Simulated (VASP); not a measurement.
# W16CO in VASP: single point with PBE

Aim: the single point of W16CO with PBE.

Everything below comes from runs of VASP 6.6.1. Logs are shortened: lines on timing, memory, paths and dates and some standing lists are left out, and cuts for length are marked.

### 1 The cell of the first run

The cell holds a slab with vacuum, 18 atoms: a = 6.367 Å, b = 6.367 Å, c = 21.293 Å, α = 90.00°, β = 90.00°, γ = 90.00°.

### 2 Single point, PBE

INCAR

```
SYSTEM = W16CO
PREC     = Accurate       ! precision mode
ENCUT    = 520            ! plane-wave cutoff, eV
EDIFF    = 1E-6           ! SCF threshold, eV
ISMEAR   = 0              ! smearing method
SIGMA    = 0.1            ! smearing width, eV
LREAL    = Auto         
LASPH    = .TRUE.         ! aspherical terms in the spheres
NELM     = 60             ! most SCF steps
ALGO     = Normal         ! electronic algorithm
ISIF     = 2              ! what is computed and relaxed
LWAVE    = .FALSE.        ! write WAVECAR
LCHARG   = .TRUE.         ! write CHGCAR
LDIPOL   = .TRUE.       
IDIPOL   = 3            
DIPOL    = 0.5 0.5 0.323
GGA      = PE             ! functional
LELF     = .TRUE.         ! ELF
LVHAR    = .TRUE.       
LVACPOTAV= .TRUE.       
NBANDS   = 132            ! bands
```

KPOINTS

```
Automatic mesh
0
G
  4 4 1
  0 0 0
```

POSCAR

```
W16CO
1.0
    6.3673983408      0.0000000000      0.0000000000
    0.0000000000      6.3673983408      0.0000000000
    0.0000000000      0.0000000000     21.2925775155
W C O
16 1 1
Direct
    0.2500000000      0.2500000000      0.1878588911
    0.2500000000      0.7500000000      0.1878588911
    0.7500000000      0.2500000000      0.1878588911
    0.7500000000      0.7500000000      0.1878588911
    0.0000000000      0.0000000000      0.2626196656
    0.0000000000      0.5000000000      0.2626196656
    0.5000000000      0.0000000000      0.2626196656
    0.5000000000      0.5000000000      0.2626196656
    0.2500000000      0.2500000000      0.3405047441
    0.2500000000      0.7500000000      0.3405047441
    0.7500000000      0.2500000000      0.3405047441
    0.7500000000      0.7500000000      0.3405047441
    0.0000000000      0.0000000000      0.4058962570
    0.0000000000      0.5000000000      0.4058962570
    0.5000000000      0.0000000000      0.4058962570
    0.5000000000      0.5000000000      0.4058962570
    0.1250000000      0.1250000000      0.4873819838
    0.1250000000      0.1250000000      0.5426205206
```

Potentials or basis: VASP PAW PBE potentials, release 64 (W_sv, C, O).

Launch:

```
cat potpaw_PBE.64/W_sv/POTCAR potpaw_PBE.64/C/POTCAR potpaw_PBE.64/O/POTCAR > POTCAR
mpirun -np 1 vasp_std > vasp.out
```

OUTCAR:

```text
SYSTEM = W16CO
   PREC = Accurate
   ENCUT = 520
   EDIFF = 1E-6
   ISMEAR = 0
   LREAL = Auto
   LASPH = .TRUE.
   NELM = 60
   ISIF = 2
   GGA = PE

 ion  position               nearest neighbor table
   1  0.250  0.250  0.188-   5 2.76   6 2.76   7 2.76   8 2.76   2 3.18   3 3.18   2 3.18   3 3.18
                             9 3.25
   2  0.250  0.750  0.188-   5 2.76   6 2.76   7 2.76   8 2.76   1 3.18   4 3.18   1 3.18   4 3.18
                            10 3.25
   3  0.750  0.250  0.188-   5 2.76   6 2.76   7 2.76   8 2.76   1 3.18   4 3.18   4 3.18   1 3.18
                            11 3.25
   4  0.750  0.750  0.188-   5 2.76   6 2.76   7 2.76   8 2.76   2 3.18   3 3.18   3 3.18   2 3.18
                            12 3.25
   5  0.000  0.000  0.263-   1 2.76   2 2.76   3 2.76   4 2.76   9 2.80  10 2.80  11 2.80  12 2.80
                            13 3.05   7 3.18   6 3.18   6 3.18   7 3.18
   6  0.000  0.500  0.263-   1 2.76   2 2.76   3 2.76   4 2.76   9 2.80  10 2.80  11 2.80  12 2.80
                            14 3.05   8 3.18   5 3.18   5 3.18   8 3.18
   7  0.500  0.000  0.263-   1 2.76   2 2.76   3 2.76   4 2.76   9 2.80  10 2.80  11 2.80  12 2.80
                            15 3.05   8 3.18   5 3.18   8 3.18   5 3.18
   8  0.500  0.500  0.263-   1 2.76   2 2.76   3 2.76   4 2.76   9 2.80  10 2.80  11 2.80  12 2.80
                            16 3.05   7 3.18   6 3.18   7 3.18   6 3.18
   9  0.250  0.250  0.341-  13 2.65  14 2.65  15 2.65  16 2.65   5 2.80   6 2.80   7 2.80   8 2.80
                            10 3.18  11 3.18  10 3.18  11 3.18   1 3.25
  10  0.250  0.750  0.341-  13 2.65  14 2.65  15 2.65  16 2.65   5 2.80   6 2.80   7 2.80   8 2.80
                             9 3.18  12 3.18   9 3.18  12 3.18   2 3.25
  11  0.750  0.250  0.341-  13 2.65  14 2.65  15 2.65  16 2.65   5 2.80   6 2.80   7 2.80   8 2.80
                             9 3.18  12 3.18  12 3.18   9 3.18   3 3.25
  12  0.750  0.750  0.341-  13 2.65  14 2.65  15 2.65  16 2.65   5 2.80   6 2.80   7 2.80   8 2.80
                            10 3.18  11 3.18  11 3.18  10 3.18   4 3.25
  13  0.000  0.000  0.406-  17 2.07  10 2.65  11 2.65  12 2.65   9 2.65   5 3.05  15 3.18  14 3.18
                            14 3.18  15 3.18
  14  0.000  0.500  0.406-   9 2.65  10 2.65  11 2.65  12 2.65   6 3.05  13 3.18  16 3.18  13 3.18
                            16 3.18
  15  0.500  0.000  0.406-   9 2.65  10 2.65  11 2.65  12 2.65   7 3.05  13 3.18  16 3.18  16 3.18
                            13 3.18
  16  0.500  0.500  0.406-   9 2.65  10 2.65  11 2.65  12 2.65   8 3.05  14 3.18  15 3.18  15 3.18
                            14 3.18
  17  0.125  0.125  0.487-  18 1.18  13 2.07
  18  0.125  0.125  0.543-  17 1.18

  LATTYP: Found a simple tetragonal cell.
 ALAT       =     6.3673983408
 C/A-ratio  =     3.3439996017

  Lattice vectors:

 A1 = (   6.3673983408,   0.0000000000,   0.0000000000)
 A2 = (   0.0000000000,   6.3673983408,   0.0000000000)
 A3 = (   0.0000000000,   0.0000000000,  21.2925775155)

Analysis of symmetry for initial positions (statically):
=====================================================================
[... 160 lines left out ...]
  Fermi-wavevector in a.u.,A,eV,Ry     =   1.059488  2.002142 15.272740  1.122515
  Thomas-Fermi vector in A             =   2.194835
   LORBIT       =      0    0 simple, 1 ext, 2 COOP (PROOUT), +10 PAW based schemes
   GGA     = PE    functional components
   LHFCALC =     F    Hartree Fock is set to
   AEXX    =    0.0000 exact exchange contribution
   IVDW    =     0    specifies the selected vdW correction
   LEPSILON=     F    determine dielectric tensor
   LRPA    =     F    only Hartree local field effects (RPA)
 non-spin polarized calculation
 Gauss-broadening in eV      SIGMA  =   0.10
  energy-cutoff  :      520.00
  volume of cell :      863.28
 maximum number of plane-waves:     23288
   NGX = 23   NGY = 23   NGZ = 79

 dipolmoment           0.000000      0.000000     -0.020840 electrons x Angstroem

 number of electron     233.9999944 magnetization

 dipolmoment           0.000000      0.000000      0.146392 electrons x Angstroem

 Free energy of the ion-electron system (eV)
  ---------------------------------------------------
  ext. energy  EPLUGINS =         0.00000000
  ---------------------------------------------------
  free energy    TOTEN  =      -202.41962168 eV

  energy without entropy =     -202.29749085  energy(sigma->0) =     -202.35855626

 E-fermi :   0.4315     XC(G=0):  -5.3754

 val. band max:        0.4294209591   @ k =   0.5000   0.0000   0.0000
 cond. band min:       0.4342606835   @ k =   0.5000   0.5000   0.0000
 fundamental gap:      0.0048397244
 Fermi energy:         0.4314532645

 k-point     1 :       0.0000    0.0000    0.0000
  band No.  band energies     occupation
      1     -73.4576      2.00000
      2     -73.3976      2.00000
      3     -73.3899      2.00000
      4     -73.3878      2.00000
      5     -73.3765      2.00000
      6     -73.3749      2.00000
[... 913 lines left out ...]
    128       1.5825      0.00000
    129       1.8432      0.00000
 [bands above 129 left out]

------------------------ aborting loop because EDIFF is reached ----------------------------------------

  FORCE on cell =-STRESS in cart. coord.  units (eV):
  Direction    XX          YY          ZZ          XY          YZ          ZX
  --------------------------------------------------------------------------------------
  -------------------------------------------------------------------------------------
  Total      -23.3132377    -23.3132377    -10.2013093      0.7764180      0.7751184      0.7751300
  in kB      -43.2674098    -43.2674098    -18.9327726      1.4409665      1.4385546      1.4385761
  external PRESSURE =     -35.1558640 kB  Pullay stress =       0.0000000 kB

 VOLUME and BASIS-vectors are now :
 -----------------------------------------------------------------------------
  energy-cutoff  :      520.00
  volume of cell :      863.28
      direct lattice vectors                 reciprocal lattice vectors
     6.367398341  0.000000000  0.000000000     0.157050014  0.000000000  0.000000000
     0.000000000  6.367398341  0.000000000     0.000000000  0.157050014  0.000000000
     0.000000000  0.000000000 21.292577515     0.000000000  0.000000000  0.046964723

 POSITION                                       TOTAL-FORCE (eV/Angst)
 -----------------------------------------------------------------------------------
      1.59185      1.59185      4.00000         0.047769      0.047769      2.117244
      1.59185      4.77555      4.00000        -0.039062     -0.052756      2.044137
      4.77555      1.59185      4.00000        -0.052756     -0.039062      2.044137
      4.77555      4.77555      4.00000         0.003146      0.003146      2.050424
      0.00000      0.00000      5.59185         0.052758      0.052758     -2.146477
      0.00000      3.18370      5.59185         0.050510      0.047084     -2.051809
[... 10 lines left out ...]
      0.79592      0.79592     10.37762        -0.922897     -0.922897     -0.695153
      0.79592      0.79592     11.55379         0.697581      0.697581      0.706060
 -----------------------------------------------------------------------------------
    total drift:                               -0.001168     -0.001168      0.000655

  FREE ENERGIE OF THE ION-ELECTRON SYSTEM (eV)
  ---------------------------------------------------
  free  energy   TOTEN  =      -202.4196216765 eV

  energy  without entropy=     -202.2974908498  energy(sigma->0) =     -202.35855626

 vacuum level on the upper side and lower side of the slab         5.251         4.598
```

stdout:

```text
POSCAR found type information on POSCAR W C O
 POSCAR found :  3 types and      18 ions
 scaLAPACK will be used
 LDA part: xc-table for (Slater+PW92), standard interpolation
 POSCAR, INCAR and KPOINTS ok, starting setup
 FFT: planning ... GRIDC
 FFT: planning ... GRID_SOFT
 FFT: planning ... GRID
 WAVECAR not read
 entering main loop
 -----------------------------------------------------------------------------
|                                                                             |
|           W    W    AA    RRRRR   N    N  II  N    N   GGGG   !!!           |
|           W    W   A  A   R    R  NN   N  II  NN   N  G    G  !!!           |
|           W    W  A    A  R    R  N N  N  II  N N  N  G       !!!           |
|           W WW W  AAAAAA  RRRRR   N  N N  II  N  N N  G  GGG   !            |
|           WW  WW  A    A  R   R   N   NN  II  N   NN  G    G                |
|           W    W  A    A  R    R  N    N  II  N    N   GGGG   !!!           |
|                                                                             |
|     Did not find any points to average over, which means that no vacuum     |
|     field-free region was found. Please increase the size of  your cell     |
|     in the dimension of the dipole correction to obtain accurate            |
|     workfunction values.                                                    |
|                                                                             |
 -----------------------------------------------------------------------------
```

Run time: 54 min. Hardware: 1 thread of Intel Xeon 8259CL, shared host; peak memory 1.1 GiB.

Results:

```yaml
Free_energy: -202.4196 eV
Largest_force: 2.231 eV/Å
Band_gap_on_the_k_mesh: zero (bands 117 and 118 overlap by 0.30 eV)
```

Forces on the atoms (eV/Å):
```
W    0.048  0.048  2.117
W   -0.039 -0.053  2.044
W   -0.053 -0.039  2.044
W    0.003  0.003  2.050
W    0.053  0.053 -2.146
W    0.051  0.047 -2.052
W    0.047  0.051 -2.052
W    0.004  0.004 -2.231
W    0.262  0.262 -0.436
W    0.290 -0.223 -0.224
W   -0.223  0.290 -0.224
W   -0.778 -0.778 -0.338
W    0.716  0.716  1.108
W   -0.106 -0.163  0.265
W   -0.163 -0.106  0.265
W    0.113  0.113 -0.203
C   -0.923 -0.923 -0.695
O    0.698  0.698  0.706
```

Levels at points of the mesh, in eV from the Fermi level:
```
           k point  band 115  band 116  band 117  band 118  band 119  band 120  band 121  band 122
(0.00, 0.00, 0.00)     -0.16     -0.14      0.24      0.29      0.69      0.85      0.90      0.97
(0.50, 0.00, 0.00)     -0.16     -0.12     -0.12     -0.02      0.00      0.52      0.67      0.79
(0.50, 0.50, 0.00)     -0.14     -0.10     -0.05     -0.03     -0.01      0.00      0.06      0.38
```

Caveat: spin-orbit coupling is left out, which moves the levels of the heavy elements.
